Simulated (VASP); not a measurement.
Input of a VASP 6.6.1 run:

File INCAR:

```
ALGO = Normal
EDIFF = 1E-6
ENCUT = 750
GGA = PS
GGA_COMPAT = F
ISIF = 2
ISMEAR = 0
LASPH = T
LCHARG = F
LREAL = F
LWAVE = F
NBANDS = 9
NELM = 120
PREC = Accurate
SIGMA = 0.02
```

File KPOINTS:

```
k-points
0
Gamma
  10 10 10
```

The input POSCAR:

```
LiH
1.0
    0.0000000000      1.9903978957      1.9903978957
    1.9903978957      0.0000000000      1.9903978957
    1.9903978957      1.9903978957      0.0000000000
Li H
1 1
Direct
    0.0000000000      0.0000000000      0.0000000000
    0.5000000000      0.5000000000      0.5000000000
```

Potentials or basis: VASP PAW PBE potentials, release 64 (Li_sv, H).

Run with:

```console
$ cat potpaw_PBE.64/Li_sv/POTCAR potpaw_PBE.64/H/POTCAR > POTCAR
$ mpirun -np 1 vasp_std > vasp.out
```

Question: Predict the band gap on the k mesh.

Answer: 2.73 eV.

Question: Predict the pressure.

Answer: -0.1 GPa.

Caveat: the PAW data sets were made with another functional, which shifts forces and pressure a little. A k mesh can miss the band edges.

Run time: the PBEsol single point behind this (2 atoms in its input) needed 20 s on one MPI rank of Intel Xeon 8259CL. The host was shared, so the time is rough.
